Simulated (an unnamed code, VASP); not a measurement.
# H7NF4: VASP beside the unnamed code

```
H N F
1.0
     3.86050    2.22886    4.07067
    -3.86050    2.22886    4.07067
     0.00000   -4.45772    4.07067
H N F
14 2 8
Direct
  0.08917 0.83730 0.99092
  0.99092 0.08917 0.83730
  0.83730 0.99092 0.08917
  0.49092 0.33730 0.58917
  0.33730 0.58917 0.49092
  0.58917 0.49092 0.33730
  0.43562 0.06872 0.24781
  0.24781 0.43562 0.06872
  0.06872 0.24781 0.43562
  0.74781 0.56872 0.93562
  0.56872 0.93562 0.74781
  0.93562 0.74781 0.56872
  0.08443 0.08443 0.08443
  0.58443 0.58443 0.58443
  0.99985 0.99985 0.99985
  0.49985 0.49985 0.49985
  0.57131 0.94945 0.25968
  0.25968 0.57131 0.94945
  0.94945 0.25968 0.57131
  0.75968 0.44945 0.07131
  0.44945 0.07131 0.75968
  0.07131 0.75968 0.44945
  0.23624 0.23624 0.23624
  0.73624 0.73624 0.73624
```

Alike in both runs: task electric field gradients; functional r2SCAN; k mesh 4 × 4 × 4; occupations fermi-dirac, width 0.02 eV; no spin polarisation.

|  | VASP | unnamed code |
| --- | --- | --- |
| version | VASP 6.6.1 | unnamed code |
| potentials or method | VASP PAW PBE potentials, release 64 (H, N, F) | plane-wave PAW, scalar-relativistic |
| plane-wave cutoff (eV) | 520 | 500 |
| valence electrons in the cell | 80 | 80 |

|  | VASP | unnamed code | unnamed code less VASP |
| --- | --- | --- | --- |
| gap on the k mesh at the Fermi level (eV) | 8.10 | 8.12 | +0.019 |
| pressure (GPa) | -2.0 | -1.9 | +0.18 |
| traceless stress, the component that is largest in VASP (GPa) | 0.68 | 0.87 | +0.195 |
| rms of the force components (eV/Å) | 0.145 | 0.217 | +0.0718 |
| size of Vzz on the site where it differs most (V/Å²) | 185.6 | 187.9 | +2.33 |

VASP's potentials were made for PBE, not for r2SCAN. Atom by atom the forces differ by 0.077 eV/Å (rms over components). The functional is the same, so the differences come from potentials, cutoffs and numerics.

How long it took:

|  | VASP | unnamed code |
| --- | --- | --- |
| wall time | not given | 47 s |
| run on | 1 core | 1 thread |
| processor | Intel Xeon 6975P-C (Granite Rapids) | Arm Neoverse V2 |
| launch command | `mpirun -np 1 vasp_std > vasp.out` | `dft run input.yaml --threads 1 --pin off --max-ram 2560MiB --backend cpu --events-out ev --progress --plain --runs-dir out` |

Each run was timed once on a host shared with other jobs, which can slow it. A time includes anything else that the run computed. The unnamed code was a development build.
